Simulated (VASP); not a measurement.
# ZnO (P6_3mc) in VASP: vibrations by perturbation theory with PBEsol

Aim: the vibrations by perturbation theory of ZnO with PBEsol.

All numbers are computed with VASP 6.6.1; they aren't measurements. Logs are shortened: lines on timing, memory, paths and dates and some standing lists are left out, and cuts for length are marked.

**1. The cell of the first run**

It takes space group P6_3mc (No. 186, hexagonal). Conventional cell: a = 3.245 Å, b = 3.245 Å, c = 5.239 Å, α = 90.00°, β = 90.00°, γ = 120.00°. Zn (site symmetry 3m) has 4 O at 1.98 to 1.99 Å within 2.6 Å. O (site symmetry 3m) has 4 Zn at 1.98 to 1.99 Å within 2.6 Å.

**2. Vibrations by perturbation theory, PBEsol**

The input, INCAR:

```
PREC = Accurate ; ENCUT = 520
EDIFF = 1E-8 ; ISMEAR = 0
SIGMA = 0.01 ; LREAL = False
LASPH = True ; NELM = 60
ALGO = Normal ; ISIF = 2
LWAVE = False ; LCHARG = False
GGA = PS ; IBRION = 8
NSW = 1
```

The input, KPOINTS:

```
Automatic mesh
0
Gamma
  8 8 4
```

The input, POSCAR:

```
ZnO
1.0
    3.2452305027      0.0000000000      0.0000000000
   -1.6226152513      2.8104520565      0.0000000000
    0.0000000000      0.0000000000      5.2387108158
Zn O
2 2
Direct
    0.3333333333      0.6666666667      0.5000080189
    0.6666666667      0.3333333333      0.0000080189
    0.6666666667      0.3333333333      0.3790019811
    0.3333333333      0.6666666667      0.8790019811
```

Potentials or basis: VASP PAW PBE potentials, release 64 (Zn, O).

Started as:

```bash
$ cat potpaw_PBE.64/Zn/POTCAR potpaw_PBE.64/O/POTCAR > POTCAR
$ mpirun -np 1 vasp_std > vasp.out
```

OUTCAR:

```text
PREC = Accurate
   ENCUT = 520
   EDIFF = 1E-8
   ISMEAR = 0
   LREAL = False
   LASPH = True
   NELM = 60
   ISIF = 2
   GGA = PS
   IBRION = 8
   NSW = 1

 ion  position               nearest neighbor table
   1  0.333  0.667  0.500-   3 1.98   3 1.98   3 1.98   4 1.99
   2  0.667  0.333  0.000-   4 1.98   4 1.98   4 1.98   3 1.99
   3  0.667  0.333  0.379-   1 1.98   1 1.98   1 1.98   2 1.99
   4  0.333  0.667  0.879-   2 1.98   2 1.98   2 1.98   1 1.99

  LATTYP: Found a hexagonal cell.
 ALAT       =     3.2452305027
 C/A-ratio  =     1.6142800369

  Lattice vectors:

 A1 = (   3.2452305027,   0.0000000000,   0.0000000000)
 A2 = (  -1.6226152513,   2.8104520565,   0.0000000000)
 A3 = (   0.0000000000,   0.0000000000,   5.2387108158)

Analysis of symmetry for initial positions (statically):
=====================================================================
 Subroutine PRICEL returns:
 Original cell was already a primitive cell.

 Routine SETGRP: Setting up the symmetry group for a
 hexagonal supercell.

 Subroutine GETGRP returns: Found 12 space group operations
 (whereof  6 operations were pure point group operations)
 out of a pool of 24 trial point group operations.

The static configuration has the point symmetry C_3v.
 The point group associated with its full space group is C_6v.

Analysis of symmetry for dynamics (positions and initial velocities):
=====================================================================
 Subroutine PRICEL returns:
 Original cell was already a primitive cell.

 Routine SETGRP: Setting up the symmetry group for a
 hexagonal supercell.

 Subroutine GETGRP returns: Found 12 space group operations
[... 796 lines left out ...]
  ---------------------------------------------------
  free  energy   TOTEN  =       -19.4104492061 eV

  energy  without entropy=      -19.4104492061  energy(sigma->0) =      -19.41044921

[... ionic steps 2 to 9 ...]

--------------------------------------- Ionic step       10  -------------------------------------------

------------------------ aborting loop because EDIFF is reached ----------------------------------------

[... ionic steps 11 to 11 ...]

--------------------------------------- Ionic step       12  -------------------------------------------

 Free energy of the ion-electron system (eV)
  ---------------------------------------------------
  ---------------------------------------------------
  free energy    TOTEN  =        -0.37580073 eV

  energy without entropy =       -0.37580073

------------------------ aborting loop because EDIFF is reached ----------------------------------------

 INTERNAL STRAIN TENSOR  FOR ION    3  DIRECTION 3   (eV/Angst):
 -----------------------------------------------------------------------------
     4.31413  0.00000 -0.00000
     0.00000  4.31413  0.00000
     0.00000  0.00000 -8.45960

 INTERNAL STRAIN TENSOR FOR ION    4 for displacements in x,y,z  (eV/Angst):
          X           Y           Z          XY          YZ          ZX
  --------------------------------------------------------------------------------
  x    -0.00000     0.00000    -0.00000    -7.74776     0.00000     4.13579
  y    -7.74776     7.74776    -0.00000     0.00000     4.43399     0.00000
  z     4.31413     4.31413    -8.45960     0.00000     0.00000    -0.00000

 SECOND DERIVATIVES (NOT SYMMETRIZED)
 ------------------------------------
               1X          1Y          1Z          2X          2Y          2Z          3X          3Y          3Z          4X          4Y          4Z
  1X    -7.391724   -0.000000    0.000000    0.328538    0.000000   -0.000000    6.991852    0.000000   -0.000000    0.071333    0.000000    0.000000
  1Y    -0.000000   -7.391724    0.000000    0.000000    0.328538   -0.000000    0.000000    6.991852    0.000000    0.000000    0.071333    0.000000
  1Z     0.000000   -0.000000  -11.016218   -0.000000    0.000000    4.735198    0.000000    0.000000    1.574157    0.000000    0.000000    4.706863
  2X     0.328538    0.000000    0.000000   -7.391724   -0.000000    0.000000    0.071333    0.000000    0.000000    6.991852    0.000000    0.000000
  2Y     0.000000    0.328538   -0.000000   -0.000000   -7.391724   -0.000000    0.000000    0.071333    0.000000    0.000000    6.991852    0.000000
  2Z     0.000000    0.000000    4.735198   -0.000000    0.000000  -11.016218   -0.000000    0.000000    4.706863   -0.000000   -0.000000    1.574157
  3X     6.983758    0.000000   -0.000000    0.056979    0.000000    0.000000   -7.974404   -0.000000    0.000000    0.933667    0.000000    0.000000
  3Y     0.000000    6.983758    0.000000    0.000000    0.056979    0.000000   -0.000000   -7.974404    0.000000    0.000000    0.933667   -0.000000
  3Z     0.000000   -0.000000    1.559185    0.000000    0.000000    4.769019    0.000000    0.000000  -11.204342    0.000000    0.000000    4.876138
  4X     0.056979    0.000000   -0.000000    6.983758    0.000000   -0.000000    0.933667    0.000000    0.000000   -7.974404   -0.000000   -0.000000
  4Y     0.000000    0.056979   -0.000000    0.000000    6.983758   -0.000000    0.000000    0.933667    0.000000   -0.000000   -7.974404    0.000000
  4Z     0.000000   -0.000000    4.769019   -0.000000    0.000000    1.559185   -0.000000    0.000000    4.876138    0.000000   -0.000000  -11.204342

 Eigenvectors and eigenvalues of the dynamical matrix
 ----------------------------------------------------

   1 f  =   15.768794 THz    99.078254 2PiTHz  525.990348 cm-1    65.214462 meV
             X         Y         Z           dx          dy          dz
     -0.000000  1.873635  2.619397     0.000000    0.000000   -0.088575
      1.622615  0.936817  0.000042    -0.000000   -0.000000    0.088575
      1.622615  0.936817  1.985482    -0.000000   -0.000000   -0.701537
     -0.000000  1.873635  4.604837     0.000000    0.000000    0.701537
[... 71 lines left out ...]
  12 f/i=    0.016263 THz     0.102186 2PiTHz    0.542490 cm-1     0.067260 meV
             X         Y         Z           dx          dy          dz
     -0.000000  1.873635  2.619397    -0.000000    0.000000    0.634269
      1.622615  0.936817  0.000042    -0.000000    0.000000    0.634269
      1.622615  0.936817  1.985482    -0.000000    0.000000    0.312575
     -0.000000  1.873635  4.604837    -0.000000    0.000000    0.312575

--------------------------------------------------------------------------------------------------------

 ELASTIC MODULI CONTR FROM IONIC RELAXATION (kBar)
 Direction    XX          YY          ZZ          XY          YZ          ZX
 --------------------------------------------------------------------------------
 XX        -658.0590    263.5636    387.5786     -0.0000      0.0000      0.0000
 YY         263.5636   -658.0590    387.5786     -0.0000     -0.0000     -0.0000
 ZZ         387.5786    387.5786   -761.5661      0.0000     -0.0000      0.0000
 XY          -0.0000     -0.0000      0.0000   -460.8113      0.0000      0.0000
 YZ          -0.0000      0.0000     -0.0000      0.0000   -172.2063     -0.0000
 ZX           0.0000     -0.0000      0.0000     -0.0000     -0.0000   -166.8657
 --------------------------------------------------------------------------------
```

OSZICAR:

```text
N       E                     dE             d eps       ncg     rms          rms(c)
DAV:   1     0.289760289537E+03    0.28976E+03   -0.18928E+04  1320   0.238E+03
DAV:   2     0.877004970130E+01   -0.28099E+03   -0.26959E+03  1422   0.443E+02
DAV:   3    -0.215856099385E+02   -0.30356E+02   -0.30007E+02  1530   0.156E+02
DAV:   4    -0.222053190694E+02   -0.61971E+00   -0.61897E+00  1488   0.232E+01
[... 75 lines left out ...]
RMM:   9    -0.375800354769E+00    0.43543E-05    0.23467E-07  2569   0.687E-04    0.138E-04
RMM:  10    -0.375800726688E+00   -0.37192E-06    0.49440E-08  2339   0.203E-04    0.275E-05
RMM:  11    -0.375800741679E+00   -0.14991E-07    0.25966E-08  2442   0.828E-05    0.120E-05
RMM:  12    -0.375800734946E+00    0.67325E-08    0.90274E-09  2636   0.365E-05    0.543E-06
 Linear response finished
```

Wall time 12 min (1 thread of AMD EPYC 7R43 (Zen 3), shared host); peak memory 0.4 GiB.

What came out:

| Quantity | Value |
| --- | --- |
| Highest phonon frequency at Γ, LO-TO splitting left out | 526 cm⁻¹ |

Phonon frequencies in cm⁻¹ (negative: imaginary):
```csv
q point,frequencies
"(0.000, 0.000, 0.000)",-1 0 0 92 92 249 366 386 386 418 418 526
```

Caveat: the cell stands under pressure or tension, which shifts response properties.
